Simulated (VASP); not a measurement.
Wanted: the native input for a VASP 6.6.1 run.

```yaml
Task: single point
Functional: PBE
Potentials_or_basis: VASP PAW PBE potentials, release 64 (Mo_sv, S)
Cutoff: 500 eV
k_mesh: 8 × 8 × 2
Occupations: methfessel-paxton, width 0.135 eV
Spin: no spin polarisation
Dipole_correction: no
Further_INCAR_settings: ALGO = Normal; EDIFF = 1e-06; NBANDS = 35
```

The structure of MoS2 lies in POSCAR:

```
MoS2
1.0
    3.1690000000      0.0000000000      0.0000000000
   -1.5845000000      2.7444345046      0.0000000000
    0.0000000000      0.0000000000     12.3240000000
Mo S
2 4
Direct
    0.3333333333      0.6666666667      0.2500000000
    0.6666666667      0.3333333333      0.7500000000
    0.3333333333      0.6666666667      0.6230000000
    0.3333333333      0.6666666667      0.8770000000
    0.6666666667      0.3333333333      0.1230000000
    0.6666666667      0.3333333333      0.3770000000
```

One way to write it, as run:

INCAR

```
  PREC = Accurate
  ENCUT = 500
  EDIFF = 1E-6
  ISMEAR = 1
  SIGMA = 0.135
  LREAL = F
  LASPH = T
  NELM = 120
  ALGO = Normal
  ISIF = 2
  LWAVE = F
  LCHARG = F
  GGA = PE
  NBANDS = 35
  GGA_COMPAT = F
```

KPOINTS

```
Automatic mesh
0
Gamma
  8 8 2
```

Potentials or basis: VASP PAW PBE potentials, release 64 (Mo_sv, S).

Run with:

```bash
$ cat potpaw_PBE.64/Mo_sv/POTCAR potpaw_PBE.64/S/POTCAR > POTCAR
$ mpirun -np 1 vasp_std > vasp.out
```

Results of the run:

- Pressure: 1.9 GPa
- Largest force: 0.078 eV/Å
- Band gap on the k mesh: 0.99 eV (least direct gap 1.94 eV)

Caveat: this functional lacks dispersion, which binds layers or chains, so the pressure and a relaxed spacing across them are unreliable.

Wall time 72 s on 1 thread of AMD EPYC 7R43 64-Core Processor (Zen 3), with other jobs on the host, peak memory 0.2 GiB.
